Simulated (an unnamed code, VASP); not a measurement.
# ZrH2: VASP beside the unnamed code

INCAR

```
SYSTEM = ZrH2
PREC = Accurate
ENCUT = 520
EDIFF = 1E-6
ISMEAR = 1
SIGMA = 0.1
LREAL = .False.
LASPH = .True.
NELM = 100
ALGO = Normal
ISIF = 2
LWAVE = .False.
LCHARG = .False.
GGA = PS
NBANDS = 14
```

Contents of KPOINTS:

```
regular mesh
0
Gamma
  7 7 7
  0 0 0
```

POSCAR

```
ZrH2
1.0
   -0.0091151415      2.3902905897      2.4316492920
    2.3418401070      0.0316826290      2.3908515215
    2.3861737511      2.3938264632     -0.0126510150
Zr H
1 2
Direct
    0.0111300000      0.9968200000      0.9853300000
    0.7571800000      0.7451600000      0.7542700000
    0.2512000000      0.2591500000      0.2347700000
```

Input for the unnamed code:

```yaml
crystal:
  lattice:
    - [-0.009115141458871741, 2.390290589685144, 2.431649291974904]
    - [2.3418401070076027, 0.03168262904880364, 2.3908515214672286]
    - [2.3861737510702032, 2.393826463240069, -0.012651015013796712]
  atoms:
    - { symbol: Zr, position: [0.01113, 0.99682, 0.98533] }
    - { symbol: H, position: [0.75718, 0.74516, 0.75427] }
    - { symbol: H, position: [0.2512, 0.25915, 0.23477] }
basis:
  ecutwfc: 540.0
  xc_grid: 2
kpoints:
  mp_grid:
    grid: [7, 7, 7]
hamiltonian:
  xc: pbesol
scf:
  convergence:
    dr2_threshold: 1.0e-09
  occupations:
    method: cold
    width: 0.1
output:
  forces: true
  stress: true
```

Alike in both runs: task single point; functional PBEsol; k mesh 7 × 7 × 7; no spin polarisation.

```csv
,VASP,unnamed code
version,VASP 6.6.1,unnamed code
potentials or method,"VASP PAW PBE potentials, release 64 (Zr_sv, H), cutoff 520 eV","plane waves, PAW"
occupations,"methfessel-paxton of order 1, width 0.1 eV","cold, width 0.1 eV"
valence electrons in the cell,14,14
```

VASP gave:

| Property | Result |
| --- | --- |
| pressure (GPa) | -0.7 |
| traceless stress, the component that is largest in VASP (GPa) | 1.93 |
| rms of the force components (eV/Å) | 0.183 |

Task: Estimate the unnamed code's values.

Result: Pressure (GPa): -0.7; traceless stress, the component that is largest in VASP (GPa): 1.89; rms of the force components (eV/Å): 0.182.

VASP's potentials were made for PBE, not for PBEsol. Atom by atom the forces differ by 0.002 eV/Å (rms over components). The unnamed code's warnings: stress scf threshold loose.
